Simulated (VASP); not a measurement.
Here is a VASP 6.6.1 calculation.

The input POSCAR:

```
MgSe
1.0
    6.8913306000      0.0000000000      0.0000000000
    0.0000000000      4.4022418000      0.0000000000
    0.0000000000      0.0000000000      7.4273396000
Mg Se
4 4
Direct
    0.8448800000      0.7500000000      0.3987360000
    0.6551200000      0.2500000000      0.8987360000
    0.3448800000      0.7500000000      0.1012640000
    0.1551200000      0.2500000000      0.6012640000
    0.7724240000      0.2500000000      0.5708530000
    0.7275760000      0.7500000000      0.0708530000
    0.2724240000      0.2500000000      0.9291470000
    0.2275760000      0.7500000000      0.4291470000
```

Contents of INCAR.step1:

```
PREC = Accurate ; ENCUT = 660
ISMEAR = 0 ; SIGMA = 0.02
LREAL = False ; LASPH = True
NELM = 120 ; NBANDS = 26
GGA = PE ; ALGO = Normal
EDIFF = 1E-5 ; LWAVE = True
LCHARG = False ; GGA_COMPAT = False
```

Contents of INCAR.step2:

```
PREC = Accurate ; ENCUT = 660
EDIFF = 1E-6 ; ISMEAR = 0
SIGMA = 0.02 ; LREAL = False
LASPH = True ; NELM = 120
ALGO = Normal ; ISIF = 2
LWAVE = False ; LCHARG = False
METAGGA = R2SCAN ; LMIXTAU = True
NBANDS = 26 ; ISTART = 1
GGA_COMPAT = False
```

The input KPOINTS:

```
Automatic mesh
0
Gamma
  4 6 4
```

Potentials or basis: VASP PAW PBE potentials, release 64 (Mg, Se).

The run is started by

```console
$ cat potpaw_PBE.64/Mg/POTCAR potpaw_PBE.64/Se/POTCAR > POTCAR
$ cp INCAR.step1 INCAR
$ mpirun -np 1 vasp_std > vasp.out
$ cp INCAR.step2 INCAR
$ mpirun -np 1 vasp_std > vasp.out
```

(1) Predict the band gap on the k mesh.

(2) Estimate the pressure.

(3) What does it give for the largest force?

## Answers

(1) 3.01 eV.

(2) -1.3 GPa.

(3) 0.076 eV/Å.

Caveat: the PAW data sets were made with another functional, which shifts forces and pressure a little.

Run time: the r2SCAN single point behind this (8 atoms in its input) needed 31 min of wall time on one MPI rank of AMD EPYC 7R13. The host was shared with other jobs, which can slow a run.
